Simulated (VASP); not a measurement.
Set up this calculation in VASP 6.6.1, as the native input.

```
Task                   : single point
Functional             : LDA
Potentials or basis    : VASP PAW LDA potentials, release 64 (B, N)
Cutoff                 : 520 eV
k mesh                 : 1 × 1 × 1, shifted
Occupations            : fermi-dirac, width 0.01 eV
Spin                   : no spin polarisation
Dipole correction      : no
Further INCAR settings : LREAL = Auto; ALGO = Normal; EDIFF = 1e-06; NBANDS = 95
```

The structure of B19N17 (a cell with a defect) lies in POSCAR:

```
B19N17
1.0
    7.4650312844      0.0000000000      0.0000000000
   -3.7325156422      6.4649067324      0.0000000000
    0.0000000000      0.0000000000      6.4954828762
B N
19 17
Direct
    0.1843084496      0.2590776894      0.2575491845
    0.1462643066      0.0735165107      0.7423184784
    0.1835577104      0.5914733948      0.2340690708
    0.1461828137      0.4072261818      0.7436174827
    0.1832776349      0.9262399320      0.2347435404
    0.1465814508      0.7406125556      0.7347085122
    0.5130105180      0.2479841073      0.3119865267
    0.4795074685      0.0737004100      0.7429033136
    0.5123639029      0.5990738117      0.3144073969
    0.4741223576      0.4043266551      0.7194160635
    0.6362486492      0.4855904110      0.4146279013
    0.5148527861      0.9244497468      0.2373988879
    0.4794480579      0.7403422041      0.7443670223
    0.8485761000      0.2580073806      0.2463912486
    0.8139773512      0.0743565451      0.7435539768
    0.8595390883      0.5967286318      0.2835773158
    0.8140555488      0.4049393628      0.7178926701
    0.8483931933      0.9244230052      0.2483480852
    0.8139918632      0.7435275025      0.7185445159
    0.0360283745      0.1848108060      0.7430386826
    0.2942990241      0.1463445184      0.2610950933
    0.0348736516      0.5177110965      0.7334342231
    0.2944186221      0.4827118719      0.2591029634
    0.0349508485      0.8507842452      0.7311396314
    0.2926282760      0.8137121104      0.2314818453
    0.3682372996      0.1835848890      0.7455450060
    0.6251457438      0.1460747649      0.2503255623
    0.3683753491      0.5182710860      0.7465359287
    0.3692316615      0.8512937045      0.7422584062
    0.6245501226      0.8142443991      0.2542347438
    0.7029595301      0.1851333997      0.7397903800
    0.9600807652      0.1476790368      0.2431010567
    0.6997585995      0.5166043121      0.6818306306
    0.9609062569      0.4811651690      0.2369961462
    0.7028311755      0.8511373880      0.7416745339
    0.9614015679      0.8147376289      0.2376447385
```

The input as run:

INCAR

```
ALGO = Normal
EDIFF = 1E-6
ENCUT = 520
GGA = CA
GGA_COMPAT = False
ISIF = 2
ISMEAR = -1
LASPH = True
LCHARG = True
LELF = True
LREAL = Auto
LVHAR = True
LWAVE = False
NBANDS = 95
NELM = 120
PREC = Accurate
SIGMA = 0.01
```

KPOINTS

```
Automatic mesh
0
Gamma
  1 1 1
  0.25 0.25 0.25
```

Potentials or basis: VASP PAW LDA potentials, release 64 (B, N).

The run is started by

```sh
$ cat potpaw_LDA.64/B/POTCAR potpaw_LDA.64/N/POTCAR > POTCAR
$ mpirun -np 1 vasp_std > vasp.out
```

It gave:

```
Pressure               : 1.1 GPa
Largest force          : 0.352 eV/Å
Band gap on the k mesh : 2.22 eV
```

It took 6.7 min on 1 thread of Intel Xeon 8481C (shared host), peak memory 0.36 GiB.
